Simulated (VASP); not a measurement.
# Ge (P6/mmm) in VASP: further runs

Ge is run at these levels: PBE+D3(BJ); tasks: relaxation of cell and atoms.

Everything below comes from runs of VASP 6.6.1. Logs are shortened: lines on timing, memory, paths and dates and some standing lists are left out, and cuts for length are marked.

## Step 1: The cell of the first run

It takes space group P6/mmm (No. 191, hexagonal). Conventional cell: a = 4.216 Å, b = 4.216 Å, c = 3.234 Å, α = 90.00°, β = 90.00°, γ = 120.00°. Within 3.3 Å of Ge (site symmetry -6m2) lie 5 Ge at 2.43 to 3.23 Å.

This isn't the form of Ge at room conditions, which is diamond.

## Step 2: Relaxation of cell and atoms, PBE+D3(BJ)

INCAR

```
SYSTEM = Ge
PREC = Accurate ; ENCUT = 600
EDIFF = 1E-7 ; ISMEAR = 0
SIGMA = 0.1 ; LREAL = .False.
LASPH = .True. ; NELM = 80
ALGO = Normal ; ISIF = 3
LWAVE = .False. ; LCHARG = .False.
GGA = PE ; IVDW = 12
IBRION = 2 ; NSW = 80
EDIFFG = -0.01
```

KPOINTS

```
regular mesh
0
Gamma
  12 12 14
  0 0 0
```

POSCAR

```
Ge
1.0
    4.2157523707      0.0000000000      0.0000000000
   -2.1078761854      3.6509486491      0.0000000000
    0.0000000000      0.0000000000      3.2335629428
Ge
2
Direct
    0.3333333333      0.6666666667      0.0000000000
    0.6666666667      0.3333333333      0.0000000000
```

Potentials or basis: VASP PAW PBE potentials, release 64 (Ge_d).

Launch:

```
$ cat potpaw_PBE.64/Ge_d/POTCAR > POTCAR
$ mpirun -np 1 vasp_std > vasp.out
```

OUTCAR:

```text
SYSTEM = Ge
   PREC = Accurate
   ENCUT = 600
   EDIFF = 1E-7
   ISMEAR = 0
   LREAL = .False.
   LASPH = .True.
   NELM = 80
   ISIF = 3
   GGA = PE
   IVDW = 12
   IBRION = 2
   NSW = 80
   EDIFFG = -0.01
 IVDW          = 12

 ion  position               nearest neighbor table
   1  0.333  0.667  0.000-   2 2.43   2 2.43   2 2.43
   2  0.667  0.333  0.000-   1 2.43   1 2.43   1 2.43

  LATTYP: Found a hexagonal cell.
 ALAT       =     4.2157523707
 C/A-ratio  =     0.7670191839

  Lattice vectors:

 A1 = (   4.2157523707,   0.0000000000,   0.0000000000)
 A2 = (  -2.1078761854,   3.6509486491,   0.0000000000)
 A3 = (   0.0000000000,   0.0000000000,   3.2335629428)

Analysis of symmetry for initial positions (statically):
=====================================================================
 Subroutine PRICEL returns:
 Original cell was already a primitive cell.

 Routine SETGRP: Setting up the symmetry group for a
 hexagonal supercell.

 Subroutine GETGRP returns: Found 24 space group operations
 (whereof 24 operations were pure point group operations)
 out of a pool of 24 trial point group operations.

The static configuration has the point symmetry D_6h.

Analysis of symmetry for dynamics (positions and initial velocities):
=====================================================================
 Subroutine PRICEL returns:
 Original cell was already a primitive cell.

 Routine SETGRP: Setting up the symmetry group for a
 hexagonal supercell.

 Subroutine GETGRP returns: Found 24 space group operations
 (whereof 24 operations were pure point group operations)
 out of a pool of 24 trial point group operations.

The dynamic configuration has the point symmetry D_6h.

 Subroutine INISYM returns: Found 24 space group operations
 (whereof 24 operations are pure point group operations),
 and found     1 'primitive' translations

----------------------------------------------------------------------------------------

                                     Primitive cell

  volume of cell :      49.7694

  direct lattice vectors                    reciprocal lattice vectors
     4.215752371  0.000000000  0.000000000     0.237205583  0.136950707  0.000000000
    -2.107876185  3.650948649  0.000000000     0.000000000  0.273901415  0.000000000
     0.000000000  0.000000000  3.233562943     0.000000000  0.000000000  0.309256389

  length of vectors
     4.215752371  4.215752371  3.233562943     0.273901415  0.273901415  0.309256389

  position of ions in fractional coordinates (direct lattice)
     0.333333333  0.666666667  0.000000000
     0.666666667  0.333333333  0.000000000

  ion indices of the primitive-cell ions
   primitive index   ion index
                 1           1
                 2           2

----------------------------------------------------------------------------------------

 KPOINTS: regular mesh

Automatic generation of k-mesh.
 Grid dimensions read from file:
 generate k-points for:   12   12   14

 Generating k-lattice:

  Cartesian coordinates                     Fractional coordinates (reciprocal lattice)
     0.019767132  0.011412559  0.000000000     0.083333333  0.000000000  0.000000000
     0.000000000  0.022825118  0.000000000     0.000000000  0.083333333  0.000000000
     0.000000000  0.000000000  0.022089742     0.000000000  0.000000000  0.071428571

  Length of vectors
     0.022825118  0.022825118  0.022089742

  Shift w.r.t. Gamma in fractional coordinates (k-lattice)
     0.000000000  0.000000000  0.000000000

 Subroutine IBZKPT returns following result:
 ===========================================

 Found    152 irreducible k-points:

 Following reciprocal coordinates:
            Coordinates               Weight
  0.000000  0.000000  0.000000      1.000000
  0.083333  0.000000  0.000000      6.000000
  0.166667  0.000000  0.000000      6.000000
  0.250000  0.000000  0.000000      6.000000
  0.333333  0.000000  0.000000      6.000000
  0.416667  0.000000  0.000000      6.000000
[... 16 lines left out ...]
  0.250000  0.000000  0.071429     12.000000
  0.333333  0.000000  0.071429     12.000000
 [... further k-points ...]
   k-points           NKPTS =    152   k-points in BZ     NKDIM =    152   number of bands    NBANDS=     18
   number of dos      NEDOS =    301   number of ions     NIONS =      2
   total plane-waves  NPLWV =  36288
   dimension x,y,z NGX =    36 NGY =   36 NGZ =   28
   dimension x,y,z NGXF=    72 NGYF=   72 NGZF=   56
   ions per type =               2
   NGX,Y,Z   is equivalent  to a cutoff of  14.20, 14.20, 14.40 a.u.
   NGXF,Y,Z  is equivalent  to a cutoff of  28.39, 28.39, 28.79 a.u.
 SYSTEM =  Ge
   PREC   = accura    normal or accurate (medium, high low for compatibility)
   ISTART =      0    job   : 0-new  1-cont  2-samecut
   ICHARG =      2    charge: 1-file 2-atom 10-const
   ISPIN  =      1    spin polarized calculation?
   LNONCOLLINEAR =      F non collinear calculations
   LSORBIT =      F    spin-orbit coupling
   LASPH  =      T    aspherical Exc in radial PAW
   ENCUT  =  600.0 eV  44.10 Ry    6.64 a.u.   8.42  8.42  6.46*2*pi/ulx,y,z
   NELM   =     80;   NELMIN=  2; NELMDL= -5     # of ELM steps
   EDIFF  = 0.1E-06   stopping-criterion for ELM
   LREAL  =      F    real-space projection
   EDIFFG = -.1E-01   stopping-criterion for IOM
   NSW    =     80    number of steps for IOM
   IBRION =      2    ionic relax: 0-MD 1-quasi-New 2-CG
   NFREE  =      1    steps in history (QN), initial steepest desc. (CG)
   ISIF   =      3    stress and relaxation
   ISYM   =      2    0-nonsym 1-usesym 2-fastsym
   POTIM  = 0.5000    time-step for ionic-motion
   TEBEG  =    0.0;   TEEND  =   0.0 temperature during run
   PSTRESS=    0.0 pullay stress
   NELECT =      28.0000    total number of electrons
   NUPDOWN=      -1.0000    fix difference up-down
   EMIN   =  10.00;   EMAX   =-10.00  energy-range for DOS
   EFERMI =   0.00;   METHOD = LEGACY
   ISMEAR =     0;   SIGMA  =   0.10  broadening in eV -4-tet -1-fermi 0-gaus
   EFERMI_NEDOS =   21; number of points for ismear=-14 and -15
   IALGO  =     38    algorithm
   IMIX   =      4    mixing-type and parameters
     AMIX     =   0.40;   BMIX     =  1.00
     AMIX_MAG =   1.60;   BMIX_MAG =  1.00
  volume/ion in A,a.u.               =      24.88       167.93
  Fermi-wavevector in a.u.,A,eV,Ry     =   1.351471  2.553910 24.850693  1.826474
  Thomas-Fermi vector in A             =   2.478890
   LORBIT       =      0    0 simple, 1 ext, 2 COOP (PROOUT), +10 PAW based schemes
   GGA     = PE    functional components
   LHFCALC =     F    Hartree Fock is set to
   AEXX    =    0.0000 exact exchange contribution
   IVDW    =    12    specifies the selected vdW correction
   LEPSILON=     F    determine dielectric tensor
   LRPA    =     F    only Hartree local field effects (RPA)
 conjugate gradient relaxation of ions
 non-spin polarized calculation
 Gauss-broadening in eV      SIGMA  =   0.10
  energy-cutoff  :      600.00
  volume of cell :       49.77
 maximum number of plane-waves:      1693
 NGX is ok and might be reduce to    36
   NGX = 17   NGY = 17   NGZ = 13

--------------------------------------- Ionic step        1  -------------------------------------------

 number of electron      28.0000005 magnetization

 Free energy of the ion-electron system (eV)
  ---------------------------------------------------
  ext. energy  EPLUGINS =         0.00000000
  ---------------------------------------------------
  free energy    TOTEN  =        -8.15674215 eV

  energy without entropy =       -8.15023683  energy(sigma->0) =       -8.15348949

------------------------ aborting loop because EDIFF is reached ----------------------------------------

 Edisp (eV)   -0.62368

 E8    (eV) :    -0.2779

  FORCE on cell =-STRESS in cart. coord.  units (eV):
  Direction    XX          YY          ZZ          XY          YZ          ZX
  --------------------------------------------------------------------------------------
  -------------------------------------------------------------------------------------
  Total       1.06052     1.06052    -1.53048    -0.00000     0.00000    -0.00000
  in kB      34.14018    34.14018   -49.26915    -0.00000     0.00000    -0.00000
  external pressure =        6.34 kB  Pullay stress =        0.00 kB
[... 97 lines left out ...]
  FREE ENERGIE OF THE ION-ELECTRON SYSTEM (eV)
  ---------------------------------------------------
  free  energy   TOTEN  =        -8.9112431161 eV

  energy  without entropy=       -8.9069712154  energy(sigma->0) =       -8.90910717

 E-fermi :   4.0539     XC(G=0):  -9.6988

 val. band max:        4.0501881110   @ k =   0.3333   0.1667   0.0000
 cond. band min:       4.0551894659   @ k =   0.4167   0.0000   0.3571
 fundamental gap:      0.0050013550
 Fermi energy:         4.0539079207

 k-point     1 :       0.0000    0.0000    0.0000
  band No.  band energies     occupation
      1     -20.4713      2.00000
      2     -20.3658      2.00000
      3     -20.3370      2.00000
      4     -20.3370      2.00000
      5     -20.2856      2.00000
      6     -20.2856      2.00000
[... 10 lines left out ...]
     17       9.4598      0.00000
     18      11.1461      0.00000
[... 466 lines left out ...]
      2     -20.4095      2.00000
      3     -20.3765      2.00000
      4     -20.3225      2.00000
      5     -20.2935      2.00000
      6     -20.2797      2.00000
[... 10 lines left out ...]
     17      10.5481      0.00000
     18      12.9674      0.00000

 [... further k-points ...]

[... ionic steps 4 to 10 ...]

--------------------------------------- Ionic step       11  -------------------------------------------

 number of electron      27.9999984 magnetization

------------------------ aborting loop because EDIFF is reached ----------------------------------------

 Edisp (eV)   -0.58001

 E8    (eV) :    -0.2568
[... 69 lines left out ...]
  energy  without entropy=       -9.0276841756  energy(sigma->0) =       -9.03049390

--------------------------------------- Ionic step       13  -------------------------------------------

 number of electron      27.9999988 magnetization

 Free energy of the ion-electron system (eV)
  ---------------------------------------------------
  ext. energy  EPLUGINS =         0.00000000
  ---------------------------------------------------
  free energy    TOTEN  =        -8.45725557 eV

  energy without entropy =       -8.45208400  energy(sigma->0) =       -8.45466979

 E-fermi :   4.5976     XC(G=0):  -9.9621

 val. band max:        4.5814774614   @ k =   0.1667   0.1667   0.0714
 cond. band min:       4.6001600455   @ k =   0.1667   0.0000   0.2857
 fundamental gap:      0.0186825841
 Fermi energy:         4.5975914166

 k-point     1 :       0.0000    0.0000    0.0000
  band No.  band energies     occupation
      1     -20.0092      2.00000
      2     -19.8811      2.00000
      3     -19.8811      2.00000
      4     -19.8637      2.00000
      5     -19.8321      2.00000
      6     -19.8321      2.00000
[... 10 lines left out ...]
     17      10.2043      0.00000
     18      10.7117      0.00000
[... 466 lines left out ...]
      2     -19.9507      2.00000
      3     -19.9348      2.00000
      4     -19.8412      2.00000
      5     -19.8389      2.00000
      6     -19.8219      2.00000
[... 10 lines left out ...]
     17      10.3143      0.00000
     18      13.5356      0.00000

 [... further k-points ...]

------------------------ aborting loop because EDIFF is reached ----------------------------------------

 Edisp (eV)   -0.57643

 E8    (eV) :    -0.2553

  FORCE on cell =-STRESS in cart. coord.  units (eV):
  Direction    XX          YY          ZZ          XY          YZ          ZX
  --------------------------------------------------------------------------------------
  -------------------------------------------------------------------------------------
  Total      -0.01253    -0.01253    -0.00896     0.00000    -0.00000     0.00000
  in kB      -0.43965    -0.43965    -0.31441     0.00000    -0.00000     0.00000
  external pressure =       -0.40 kB  Pullay stress =        0.00 kB
[... 17 lines left out ...]
  FREE ENERGIE OF THE ION-ELECTRON SYSTEM (eV)
  ---------------------------------------------------
  free  energy   TOTEN  =        -9.0336880728 eV

  energy  without entropy=       -9.0285165060  energy(sigma->0) =       -9.03110229

 reached required accuracy - stopping structural energy minimisation
```

Wall time 17 min (1 thread of Intel Xeon 8259CL, shared host); peak memory 0.31 GiB.

What came out:

```yaml
Free_energy: -9.0337 eV
Relaxed_volume: 22.83 Å³/atom
Relaxed_cell: a = 4.367 Å, b = 4.367 Å, c = 2.764 Å, α = 90.00°, β = 90.00°, γ = 120.00°
Space_group_after_relaxing_to_0.1_Å: P6/mmm (No. 191)
Energy_gained_by_relaxing: 126.6 meV/atom
Ionic_steps: 13
Pressure_after_relaxing: 0.0 GPa
Band_gap_on_the_k_mesh: zero (bands 14 and 15 overlap by 5.19 eV)
Dispersion_energy_per_atom: -0.288 eV
```

The path:
| step | energy change (eV) | largest force (eV/Å) | pressure (GPa) | volume (Å³) |
| --- | --- | --- | --- | --- |
| 1 | 0.0000 | 0.0000 | 0.63 | 49.77 |
| 2 | -0.0991 | 0.0000 | -0.36 | 50.42 |
| 3 | -0.1308 | 0.0000 | -1.47 | 50.74 |
| 4 | -0.1564 | 0.0000 | -4.25 | 51.25 |
| 5 | -0.2021 | 0.0000 | -3.65 | 49.16 |
| 6 | -0.2071 | 0.0000 | -3.04 | 48.52 |
| 7 | -0.2023 | 0.0000 | -1.50 | 47.24 |
| 8 | -0.2081 | 0.0000 | -2.70 | 48.22 |
| 9 | -0.2384 | 0.0000 | -1.44 | 46.86 |
| 10 | -0.2519 | 0.0000 | 0.22 | 45.47 |
| 11 | -0.2520 | 0.0000 | 0.39 | 45.35 |
| 12 | -0.2529 | 0.0000 | 0.18 | 45.50 |
| 13 | -0.2533 | 0.0000 | -0.04 | 45.65 |

Final structure:
```
Ge
1.0
     4.36697    0.00000    0.00000
    -2.18348    3.78191    0.00000
     0.00000    0.00000    2.76429
Ge
2
Direct
  0.33333 0.66667 0.00000
  0.66667 0.33333 0.00000
```

## Step 3: Relaxation of cell and atoms, PBE+D3(BJ)

This run uses another cell than the first one, of 22.81 Å³/atom.

INCAR

```
PREC = Accurate
ENCUT = 600
EDIFF = 1E-6
ISMEAR = 0
SIGMA = 0.1
LREAL = F
LASPH = T
NELM = 100
ALGO = Normal
ISIF = 3
LWAVE = F
LCHARG = F
GGA = PE
IVDW = 12
IBRION = 2
NSW = 80
EDIFFG = -0.01
```

KPOINTS

```
regular mesh
0
Gamma
  12 12 16
```

POSCAR

```
Ge
1.0
    4.3660125464      0.0000000000      0.0000000000
   -2.1830062732      3.7810777784      0.0000000000
    0.0000000000      0.0000000000      2.7634932147
Ge
2
Direct
    0.3333333333      0.6666666667      0.0000000000
    0.6666666667      0.3333333333      0.0000000000
```

Potentials or basis: VASP PAW PBE potentials, release 64 (Ge_d).

Launch:

```
$ cat potpaw_PBE.64/Ge_d/POTCAR > POTCAR
$ mpirun -np 1 vasp_std > vasp.out
```

Wall time 2.2 min (1 thread of Intel Xeon 8259CL, shared host); peak memory 0.29 GiB.

It converged, with:

| Quantity | Value |
| --- | --- |
| Free energy | -9.0400 eV |
| Energy gained by relaxing | 0.5 meV/atom |
| Ionic steps | 2 |
| Pressure after relaxing | 0.0 GPa |
| Band gap on the k mesh | zero (bands 14 and 15 overlap by 4.97 eV) |
| Dispersion energy per atom | -0.288 eV |

Step by step:
```
step  energy change (eV)  largest force (eV/Å)  pressure (GPa)  volume (Å³)
   1              0.0000                0.0000            0.00        45.62
   2             -0.0010                0.0000           -0.02        45.62
```

Final structure:
```
Ge
1.0
     4.37791    0.00000    0.00000
    -2.18895    3.79138    0.00000
     0.00000    0.00000    2.74872
Ge
2
Direct
  0.33333 0.66667 0.00000
  0.66667 0.33333 0.00000
```

Levels at points of the mesh, in eV from the Fermi level:
| k point | band 10 | band 11 | band 12 | band 13 | band 14 | band 15 | band 16 | band 17 | band 18 |
| --- | --- | --- | --- | --- | --- | --- | --- | --- | --- |
| (0.00, 0.00, 0.00) | -24.37 | -12.42 | -4.57 | -2.50 | -2.50 | 1.77 | 1.77 | 5.55 | 6.28 |
| (0.50, 0.00, 0.00) | -24.32 | -10.82 | -9.12 | -3.69 | -1.30 | 5.94 | 6.63 | 7.56 | 7.70 |
| (0.00, 0.00, 0.50) | -24.30 | -8.92 | -5.28 | -0.25 | 0.14 | 0.14 | 0.75 | 4.87 | 4.87 |
| (0.50, 0.00, 0.50) | -24.30 | -7.32 | -5.64 | -3.79 | -2.20 | -0.97 | 2.35 | 5.49 | 5.53 |

The gap in the log of VASP goes by the Fermi energy; the results here count the filled bands.